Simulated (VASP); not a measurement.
CuO: single point with PBE+U

CuO:

```
CELL_PARAMETERS angstrom
2.34160 -1.71440 0.00000
2.34160 1.71440 0.00000
-0.82974 0.00000 5.06215
ATOMIC_POSITIONS crystal
Cu 0.00000 0.50000 0.00000
Cu 0.50000 0.00000 0.50000
O 0.57190 0.42810 0.25000
O 0.42810 0.57190 0.75000
```

- Program: VASP 6.6.1
- Task: single point
- Functional: PBE
- Potentials or basis: VASP PAW PBE potentials, release 64 (Cu, O)
- Cutoff: 520 eV
- k mesh: 8 × 8 × 4
- Occupations: fermi-dirac, width 0.1 eV
- Spin: collinear spin
- Starting moments: [1.0, 1.0, 0.0, 0.0] μB
- Hubbard terms: Cu d U = 4.1 eV
- Dipole correction: no
- Further INCAR settings: ALGO = Normal; EDIFF = 1e-07; NBANDS = 29

| Item | Value |
| --- | --- |
| Pressure | 5.3 GPa |
| Largest force | 0.074 eV/Å |
| Net moment | 1.95 μB per cell |
| Site moments | Cu +0.65; O +0.29 μB |
| Valence electrons inside the program's atomic spheres | Cu 9.92; O 5.00 |

Forces in eV/Å, atoms in the order of the input:
```
Cu   0.000  0.000  0.000
Cu   0.000  0.000  0.000
O    0.000 -0.074  0.000
O    0.000  0.074  0.000
```

Stress tensor (GPa, compression positive):
```
3.83 0.00 1.50
0.00 5.94 0.00
1.50 0.00 6.14
```

Levels at points of the mesh, in eV from the Fermi level:
Spin up:
```
           k point  band 15  band 16  band 17  band 18  band 19  band 20  band 21  band 22
(0.00, 0.00, 0.00)    -2.80    -2.33    -0.62    -0.07     1.67     6.41     8.17    13.84
(0.50, 0.00, 0.00)    -2.73    -2.10    -0.97    -0.71     4.96     6.57     7.10    11.39
(0.50, 0.50, 0.00)    -3.51    -2.70    -1.68     0.07     3.59     7.28     8.78    10.23
(0.00, 0.00, 0.50)    -2.08    -2.08    -0.75    -0.75     3.98     3.98    11.92    11.92
(0.50, 0.00, 0.50)    -3.07    -2.79    -1.28    -0.28     5.42     6.69     8.31     8.77
(0.50, 0.50, 0.50)    -2.37    -2.37    -1.83    -1.83     5.36     5.36     9.19     9.19
```
Spin down:
```
           k point  band 13  band 14  band 15  band 16  band 17  band 18  band 19  band 20
(0.00, 0.00, 0.00)    -2.79    -2.36    -2.29    -1.75     1.27     1.98     2.14     6.52
(0.50, 0.00, 0.00)    -3.22    -2.48    -2.18    -1.56     1.33     1.55     5.06     6.74
(0.50, 0.50, 0.00)    -3.38    -3.07    -2.17    -1.37     0.11     2.34     3.58     7.44
(0.00, 0.00, 0.50)    -3.05    -3.05    -1.56    -1.56     1.51     1.51     4.28     4.28
(0.50, 0.00, 0.50)    -3.16    -2.59    -2.30    -2.25     0.93     1.86     5.56     6.96
(0.50, 0.50, 0.50)    -2.53    -2.53    -1.78    -1.78     0.91     0.91     5.41     5.41
```

Eigenvalues of the final occupation matrices:
```csv
site,spin,trace,eigenvalues
site 1 d,1,4.91,0.96 0.97 0.97 0.98 1.03
site 1 d,2,4.26,0.40 0.95 0.97 0.97 0.98
site 2 d,1,4.91,0.96 0.97 0.97 0.98 1.03
site 2 d,2,4.26,0.40 0.95 0.97 0.97 0.98
```

It took 2.3 min on 1 thread of AMD EPYC 9R45 96-Core Processor (Zen 5), with other jobs on the host, peak memory 0.23 GiB.

Caveat: the cell stands under pressure.
